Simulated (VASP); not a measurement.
# TaSi27C26 (a cell with a defect) in VASP: notebook, part 2 of 2

VASP 6.6.1.

### 3 Relaxation of the atoms, PBE, collinear spin

INCAR

```
SYSTEM = TaSi27C26
PREC = Accurate
ENCUT = 520
EDIFF = 1E-7
ISMEAR = -1
SIGMA = 0.01
LREAL = Auto
LASPH = .TRUE.
NELM = 150
ALGO = Normal
ISIF = 2
LWAVE = .FALSE.
LCHARG = .FALSE.
ISPIN = 2
MAGMOM = 0 0 0 0 0 0 0 0 0 0 0 0 0 0 0 0 0 0 0 0 0 0 0 0 0 0 0 1 0 0 0 0 0 0 0 0 0 0 0 0 0 0 0 0 0 0 0 0 0 0 0 0 0 0
LORBIT = 11
LMAXMIX = 4
GGA = PE
IBRION = 2
NSW = 60
EDIFFG = -0.03
LUSENCCL = .FALSE.
```

KPOINTS

```
regular mesh
0
G
  3 3 3
  0 0 0
```

POSCAR

```
TaSi27C26
1.0
    0.0000000000      6.5370000000      6.5370000000
    6.5370000000      0.0000000000      6.5370000000
    6.5370000000      6.5370000000      0.0000000000
Si Ta C
27 1 26
Direct
    0.0000000000      0.0000000000      0.0000000000
    0.0000000000      0.0000000000      0.3333333333
    0.0000000000      0.0000000000      0.6666666667
    0.0000000000      0.3333333333      0.0000000000
    0.0000000000      0.3333333333      0.3333333333
    0.0000000000      0.3333333333      0.6666666667
    0.0000000000      0.6666666667      0.0000000000
    0.0000000000      0.6666666667      0.3333333333
    0.0000000000      0.6666666667      0.6666666667
    0.3333333333      0.0000000000      0.0000000000
    0.3333333333      0.0000000000      0.3333333333
    0.3333333333      0.0000000000      0.6666666667
    0.3333333333      0.3333333333      0.0000000000
    0.3333333333      0.3333333333      0.3333333333
    0.3333333333      0.3333333333      0.6666666667
    0.3333333333      0.6666666667      0.0000000000
    0.3333333333      0.6666666667      0.3333333333
    0.3333333333      0.6666666667      0.6666666667
    0.6666666667      0.0000000000      0.0000000000
    0.6666666667      0.0000000000      0.3333333333
    0.6666666667      0.0000000000      0.6666666667
    0.6666666667      0.3333333333      0.0000000000
    0.6666666667      0.3333333333      0.3333333333
    0.6666666667      0.3333333333      0.6666666667
    0.6666666667      0.6666666667      0.0000000000
    0.6666666667      0.6666666667      0.3333333333
    0.6666666667      0.6666666667      0.6666666667
    0.0833333333      0.0833333333      0.0833333333
    0.0833333333      0.0833333333      0.4166666667
    0.0833333333      0.0833333333      0.7500000000
    0.0833333333      0.4166666667      0.0833333333
    0.0833333333      0.4166666667      0.4166666667
    0.0833333333      0.4166666667      0.7500000000
    0.0833333333      0.7500000000      0.0833333333
    0.0833333333      0.7500000000      0.4166666667
    0.0833333333      0.7500000000      0.7500000000
    0.4166666667      0.0833333333      0.0833333333
    0.4166666667      0.0833333333      0.4166666667
    0.4166666667      0.0833333333      0.7500000000
    0.4166666667      0.4166666667      0.0833333333
    0.4166666667      0.4166666667      0.4166666667
    0.4166666667      0.4166666667      0.7500000000
    0.4166666667      0.7500000000      0.0833333333
    0.4166666667      0.7500000000      0.4166666667
    0.4166666667      0.7500000000      0.7500000000
    0.7500000000      0.0833333333      0.0833333333
    0.7500000000      0.0833333333      0.4166666667
    0.7500000000      0.0833333333      0.7500000000
    0.7500000000      0.4166666667      0.0833333333
    0.7500000000      0.4166666667      0.4166666667
    0.7500000000      0.4166666667      0.7500000000
    0.7500000000      0.7500000000      0.0833333333
    0.7500000000      0.7500000000      0.4166666667
    0.7500000000      0.7500000000      0.7500000000
```

Potentials or basis: VASP PAW PBE potentials, release 64 (Si, Ta_pv, C).

On the command line:

```
$ cat potpaw_PBE.64/Si/POTCAR potpaw_PBE.64/Ta_pv/POTCAR potpaw_PBE.64/C/POTCAR > POTCAR
$ mpirun -np 1 vasp_std > vasp.out
```

OUTCAR:

```text
SYSTEM = TaSi27C26
   PREC = Accurate
   ENCUT = 520
   EDIFF = 1E-7
   ISMEAR = -1
   LREAL = Auto
   LASPH = .TRUE.
   NELM = 150
   ISIF = 2
   ISPIN = 2
   LORBIT = 11
   GGA = PE
   IBRION = 2
   NSW = 60
   EDIFFG = -0.03

 ion  position               nearest neighbor table
   1  0.000  0.000  0.000-  28 1.89  30 1.89  34 1.89  46 1.89   7 3.08   8 3.08  10 3.08  12 3.08
                            16 3.08  19 3.08  20 3.08  22 3.08   2 3.08   3 3.08   4 3.08   6 3.08
   2  0.000  0.000  0.333-  28 1.89  29 1.89  35 1.89  47 1.89  10 3.08  11 3.08  17 3.08  20 3.08
                            23 3.08   1 3.08   4 3.08   5 3.08   8 3.08  21 3.08   9 3.08   3 3.08
   3  0.000  0.000  0.667-  30 1.89  29 1.89  36 1.89  48 1.89  12 3.08  18 3.08  19 3.08  21 3.08
                            24 3.08   1 3.08   6 3.08   7 3.08   9 3.08  11 3.08   5 3.08   2 3.08
   4  0.000  0.333  0.000-  28 1.89  31 1.89  33 1.89  49 1.89  10 3.08  13 3.08  15 3.08  22 3.08
                            23 3.08   1 3.08   2 3.08   5 3.08   6 3.08   9 3.08  25 3.08   7 3.08
   5  0.000  0.333  0.333-  29 1.89  31 1.89  50 1.89  32 1.89  14 3.08  23 3.08   2 3.08   4 3.08
                            11 3.08  13 3.08   3 3.08   7 3.08  24 3.08  26 3.08   6 3.08   8 3.08
   6  0.000  0.333  0.667-  30 1.89  32 1.89  33 1.89  51 1.89  15 3.08  22 3.08  24 3.08   1 3.08
                             3 3.08   4 3.08  12 3.08  14 3.08  27 3.08   8 3.08   9 3.08   5 3.08
   7  0.000  0.667  0.000-  34 1.89  31 1.89  36 1.89  52 1.89  16 3.08  18 3.08  19 3.08  25 3.08
                            26 3.08   1 3.08   3 3.08   8 3.08   9 3.08  13 3.08   5 3.08   4 3.08
   8  0.000  0.667  0.333-  32 1.89  34 1.89  35 1.89  53 1.89  17 3.08  20 3.08  26 3.08   1 3.08
                             2 3.08   7 3.08  16 3.08  14 3.08  27 3.08   5 3.08   9 3.08   6 3.08
   9  0.000  0.667  0.667-  36 1.89  35 1.89  33 1.89  54 1.89  25 3.08  27 3.08   3 3.08   7 3.08
[... 62 lines left out ...]
  53  0.750  0.750  0.417-   8 1.89  20 1.89  26 1.89  27 1.89
  54  0.750  0.750  0.750-  27 1.89  21 1.89  25 1.89   9 1.89

  LATTYP: Found a face centered cubic cell.
 ALAT       =    13.0740000000

  Lattice vectors:

 A1 = (   0.0000000000,   6.5370000000,   6.5370000000)
 A2 = (   6.5370000000,   0.0000000000,   6.5370000000)
 A3 = (   6.5370000000,   6.5370000000,   0.0000000000)

Analysis of symmetry for initial positions (statically):
=====================================================================
 Subroutine PRICEL returns:
 Original cell was already a primitive cell.

 Routine SETGRP: Setting up the symmetry group for a
 face centered cubic supercell.

 Subroutine GETGRP returns: Found 24 space group operations
 (whereof  6 operations were pure point group operations)
 out of a pool of 48 trial point group operations.

The static configuration has the point symmetry C_3v.
 The point group associated with its full space group is T_d .

Analysis of symmetry for dynamics (positions and initial velocities):
=====================================================================
 Subroutine PRICEL returns:
 Original cell was already a primitive cell.

 Routine SETGRP: Setting up the symmetry group for a
 face centered cubic supercell.

 Subroutine GETGRP returns: Found 24 space group operations
 (whereof  6 operations were pure point group operations)
 out of a pool of 48 trial point group operations.

The dynamic configuration has the point symmetry C_3v.
 The point group associated with its full space group is T_d .

Analysis of structural, dynamic, and magnetic symmetry:
=====================================================================
 Subroutine PRICEL returns:
 Original cell was already a primitive cell.

 Routine SETGRP: Setting up the symmetry group for a
 face centered cubic supercell.

[... 233 lines left out ...]
  ext. energy  EPLUGINS =         0.00000000
  ---------------------------------------------------
  free energy    TOTEN  =      -384.29840073 eV

  energy without entropy =     -384.29195926  energy(sigma->0) =     -384.29517999

------------------------ aborting loop because EDIFF is reached ----------------------------------------

  FORCE on cell =-STRESS in cart. coord.  units (eV):
  Direction    XX          YY          ZZ          XY          YZ          ZX
  --------------------------------------------------------------------------------------
  -------------------------------------------------------------------------------------
  Total       59.5400770     59.5400770     59.5400770     -0.0000000      0.0000000      0.0000000
  in kB      170.7475669    170.7475669    170.7475669     -0.0000000      0.0000000      0.0000000
  external PRESSURE =     170.7475669 kB  Pullay stress =       0.0000000 kB
[... 245 lines left out ...]
  FREE ENERGIE OF THE ION-ELECTRON SYSTEM (eV)
  ---------------------------------------------------
  free  energy   TOTEN  =      -396.7122805234 eV

  energy  without entropy=     -396.7054434457  energy(sigma->0) =     -396.70886198

 E-fermi :  10.0070     XC(G=0): -11.4826

 val. band max:        9.7854218559   @ k =   0.0000   0.0000   0.0000
 cond. band min:      10.0101036039   @ k =   0.3333   0.0000   0.0000
 fundamental gap:      0.2246817480
 Fermi energy:        10.0069686837

 spin component 1

 k-point     1 :       0.0000    0.0000    0.0000
  band No.  band energies     occupation
      1     -23.9217      1.00000
      2     -23.9217      1.00000
      3     -23.9217      1.00000
      4      -7.3052      1.00000
      5      -5.4387      1.00000
      6      -5.4387      1.00000
[... 1000 lines left out ...]
    122      12.7024      0.00000
    123      12.7440      0.00000
 [bands above 123 left out]

[... ionic steps 4 to 7 ...]

--------------------------------------- Ionic step        8  -------------------------------------------

 number of electron     222.9999998 magnetization       0.4073756

------------------------ aborting loop because EDIFF is reached ----------------------------------------
[... 171 lines left out ...]
--------------------------------------- Ionic step       10  -------------------------------------------

 number of electron     222.9999998 magnetization       0.4073709

 Free energy of the ion-electron system (eV)
  ---------------------------------------------------
  ext. energy  EPLUGINS =         0.00000000
  ---------------------------------------------------
  free energy    TOTEN  =      -397.20760223 eV

  energy without entropy =     -397.20117148  energy(sigma->0) =     -397.20438685

 E-fermi :   9.9443     XC(G=0): -11.4820

 val. band max:        9.9433595456   @ k =   0.3333   0.0000   0.0000
 cond. band min:       9.9571290556   @ k =  -0.3333   0.3333   0.0000
 fundamental gap:      0.0137695100
 Fermi energy:         9.9443308296

 spin component 1

 k-point     1 :       0.0000    0.0000    0.0000
  band No.  band energies     occupation
      1     -23.9302      1.00000
      2     -23.9302      1.00000
      3     -23.9302      1.00000
      4      -7.3080      1.00000
      5      -5.4488      1.00000
      6      -5.4488      1.00000
[... 1000 lines left out ...]
    122      12.6916      0.00000
    123      12.7590      0.00000
 [bands above 123 left out]

------------------------ aborting loop because EDIFF is reached ----------------------------------------

  FORCE on cell =-STRESS in cart. coord.  units (eV):
  Direction    XX          YY          ZZ          XY          YZ          ZX
  --------------------------------------------------------------------------------------
  -------------------------------------------------------------------------------------
  Total       39.4899761     39.4899761     39.4899761      0.0000000      0.0000000      0.0000000
  in kB      113.2483811    113.2483811    113.2483811      0.0000000      0.0000000      0.0000000
  external PRESSURE =     113.2483811 kB  Pullay stress =       0.0000000 kB
[... 69 lines left out ...]
  FREE ENERGIE OF THE ION-ELECTRON SYSTEM (eV)
  ---------------------------------------------------
  free  energy   TOTEN  =      -397.2076022311 eV

  energy  without entropy=     -397.2011714767  energy(sigma->0) =     -397.20438685

 reached required accuracy - stopping structural energy minimisation

 total charge

# of ion       s       p       d       tot
------------------------------------------
    1        0.736   1.098   0.000   1.833
    2        0.736   1.098   0.000   1.833
    3        0.711   0.980   0.000   1.691
    4        0.736   1.098   0.000   1.833
    5        0.707   0.972   0.000   1.679
    6        0.707   0.972   0.000   1.679
[... 46 lines left out ...]
   53        0.838   1.711   0.000   2.549
   54        0.840   1.705   0.000   2.545
--------------------------------------------------
tot         41.638  77.373   2.798 121.809

 magnetization (x)

# of ion       s       p       d       tot
------------------------------------------
    1       -0.001  -0.001   0.000  -0.002
    2       -0.001  -0.001   0.000  -0.002
    3       -0.000   0.001   0.000   0.001
    4       -0.001  -0.001   0.000  -0.002
    5        0.000   0.000   0.000   0.000
    6        0.000   0.000   0.000   0.000
[... 46 lines left out ...]
   53       -0.000  -0.000   0.000  -0.000
   54       -0.000  -0.000   0.000  -0.000
--------------------------------------------------
tot          0.015   0.034   0.191   0.239
```

It took 34 min on 1 × NVIDIA H100 80GB with 1 thread of AMD EPYC 7R13 (Zen 3), shared host; peak memory 1.9 GiB.

Results:

```yaml
Free_energy: -397.2076 eV
Energy_gained_by_relaxing: 239.1 meV/atom
Ionic_steps: 10
Pressure_after_relaxing: 11.3 GPa
Largest_force_after_relaxing: 0.026 eV/Å
Net_moment: 0.41 μB per cell
Site_moments: Si -0.00, +0.00 (each value once); Ta +0.20; C +0.00, -0.00 (each value once) μB
Valence_electrons_inside_the_program's_atomic_spheres: Si 1.83, 1.69, 1.68 (each value once); Ta 9.36; C 2.56, 2.55, 2.54 (each value once)
```

Forces in eV/Å, atoms in the order of the input:
```
Si   0.006  0.006  0.006
Si  -0.006 -0.006  0.006
Si   0.000  0.000  0.005
Si  -0.006  0.006 -0.006
Si  -0.013  0.002  0.002
Si  -0.002  0.013  0.002
Si   0.000  0.005  0.000
Si  -0.002  0.002  0.013
Si  -0.005  0.000  0.000
Si   0.006 -0.006 -0.006
Si   0.002 -0.013  0.002
Si   0.013 -0.002  0.002
Si   0.002  0.002 -0.013
Si   0.000  0.000  0.000
Si  -0.002 -0.002 -0.013
Si   0.013  0.002 -0.002
Si  -0.002 -0.013 -0.002
Si  -0.003  0.003  0.003
Si   0.005  0.000  0.000
Si   0.002 -0.002  0.013
Si   0.000 -0.005  0.000
Si   0.002  0.013 -0.002
Si  -0.013 -0.002 -0.002
Si   0.003 -0.003  0.003
Si   0.000  0.000 -0.005
Si   0.003  0.003 -0.003
Si  -0.003 -0.003 -0.003
Ta   0.000  0.000  0.000
C    0.007  0.007 -0.024
C   -0.007 -0.007 -0.024
C    0.007 -0.024  0.007
C   -0.007  0.007  0.007
C    0.024 -0.007  0.007
C   -0.007 -0.024 -0.007
C    0.024  0.007 -0.007
C   -0.001  0.001  0.001
C   -0.024  0.007  0.007
C    0.007 -0.007  0.007
C   -0.007  0.024  0.007
C    0.007  0.007 -0.007
C   -0.007 -0.007 -0.007
C    0.000  0.000  0.018
C   -0.007  0.007  0.024
C    0.000  0.018  0.000
C   -0.018  0.000  0.000
C   -0.024 -0.007 -0.007
C    0.007  0.024 -0.007
C    0.001 -0.001  0.001
C    0.007 -0.007  0.024
C    0.018  0.000  0.000
C    0.000 -0.018  0.000
C    0.001  0.001 -0.001
C    0.000  0.000 -0.018
C   -0.001 -0.001 -0.001
```

Step by step:
```
step  energy change (eV)  largest force (eV/Å)  pressure (GPa)
   1              0.0000               16.9219           17.07
   2             -9.1134                3.4458            9.32
   3            -12.4139                1.4519           11.26
   4            -12.4184                1.4510           11.35
   5            -12.8335                0.4931           11.28
   6            -12.8704                0.3624           11.23
   7            -12.9030                0.1738           11.35
   8            -12.9063                0.1235           11.32
   9            -12.9091                0.0359           11.33
  10            -12.9092                0.0259           11.32
```

Final structure:
```
Si Ta C
1.0
     0.00000    6.53700    6.53700
     6.53700    0.00000    6.53700
     6.53700    6.53700    0.00000
Si Ta C
27 1 26
Cartesian
  12.8242 12.8242 12.8242
  8.9658 8.9658 12.8242
  10.8950 10.8950 13.0724
  8.9658 12.8242 8.9658
  4.3696 8.7161 8.7161
  6.5369 10.8834 8.7161
  10.8950 13.0724 10.8950
  6.5369 8.7161 10.8834
  8.7176 10.8950 10.8950
  12.8242 8.9658 8.9658
  8.7161 4.3696 8.7161
  10.8834 6.5369 8.7161
  8.7161 8.7161 4.3696
  4.3580 4.3580 4.3580
  6.5369 6.5369 4.3696
  10.8834 8.7161 6.5369
  6.5369 4.3696 6.5369
  8.7158 6.5372 6.5372
  13.0724 10.8950 10.8950
  8.7161 6.5369 10.8834
  10.8950 8.7176 10.8950
  8.7161 10.8834 6.5369
  4.3696 6.5369 6.5369
  6.5372 8.7158 6.5372
  10.8950 10.8950 8.7176
  6.5372 6.5372 8.7158
  8.7158 8.7158 8.7158
  1.0895 1.0895 1.0895
  3.3146 3.3146 1.1196
  5.4014 5.4014 1.1196
  3.3146 1.1196 3.3146
  5.4475 3.2685 3.2685
  7.5964 5.4014 3.3146
  5.4014 1.1196 5.4014
  7.5964 3.3146 5.4014
  9.8042 5.4488 5.4488
  1.1196 3.3146 3.3146
  3.2685 5.4475 3.2685
  5.4014 7.5964 3.3146
  3.2685 3.2685 5.4475
  5.4475 5.4475 5.4475
  7.6265 7.6265 5.4462
  5.4014 3.3146 7.5964
  7.6265 5.4462 7.6265
  9.8068 7.6265 7.6265
  1.1196 5.4014 5.4014
  3.3146 7.5964 5.4014
  5.4488 9.8042 5.4488
  3.3146 5.4014 7.5964
  5.4462 7.6265 7.6265
  7.6265 9.8068 7.6265
  5.4488 5.4488 9.8042
  7.6265 7.6265 9.8068
  9.8042 9.8042 9.8042
```

Levels at points of the mesh, in eV from the Fermi level:
Spin up:
```
           k point  band 110  band 111  band 112  band 113  band 114  band 115
(0.00, 0.00, 0.00)     -1.10     -1.10     -0.38     -0.38      0.60      0.60
```
Spin down:
```
           k point  band 109  band 110  band 111  band 112  band 113  band 114
(0.00, 0.00, 0.00)     -1.04     -1.04     -1.04     -0.22     -0.22      0.61
```

Caveat: spin-orbit coupling is left out, which moves the levels of the heavy elements.
